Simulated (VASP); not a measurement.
Runs of VASP 6.6.1 on Ce. The structure is that of space group Fm-3m (No. 225), or close to it. The cells are those of the table. 

```csv
spin,cell,smearing,gap on the mesh (eV),pressure (GPa),moment (μB)
off,"a = 3.362 Å, angles 60.0°, 1 atom",fermi-dirac 0.1 eV,none,-0.3,-
off,"a = 3.362 Å, angles 60.0°, 1 atom",methfessel-paxton 0.3 eV,none,-1.2,-
"non-collinear, zero start, SOC","a = 3.362 Å, angles 60.0°, 1 atom",fermi-dirac 0.1 eV,-,(a),0.00
"collinear, ferromagnetic start","a = 3.349 Å, angles 60.0°, 1 atom",gaussian 0.6 eV,none,2.7,0.00
"collinear, ferromagnetic start","a = 3.349 Å, angles 60.0°, 1 atom",methfessel-paxton 0.2 eV,none,(b),0.00
```

Alike in all rows: task single point; level PBE; potentials or basis VASP PAW PBE potentials, release 64 (Ce); k mesh 11 × 11 × 11; cutoff (eV) 500.

Q: Estimate the missing entries.

A: (a) -0.2; (b) -0.4.

Caveats: semilocal functionals describe open f shells poorly, which spoils levels, moments and volumes; spin-orbit coupling is left out, which moves the levels of the heavy elements (at least some runs); the magnetic or orbital state may not be the lowest (at least some runs); the moments typed at the start vanished in this run (at least some runs); so wide a smearing shifts energies and pressures (at least some runs).

A k mesh can miss the band edges, and rows without SOC leave out spin-orbit coupling on Ce.

A gap of «none» marks levels without a gap at the run's occupations.

Wall times: PBE single point (4 runs), 30 to 47 s each; PBE single point with spin-orbit coupling, 3.2 min. They ran on one MPI rank of Intel Xeon (Emerald Rapids) or Intel Xeon 8481C. Launch command of the longest: `mpirun -np 1 vasp_ncl > vasp.out`. This isn't a like-for-like benchmark. The hosts were shared with other jobs.
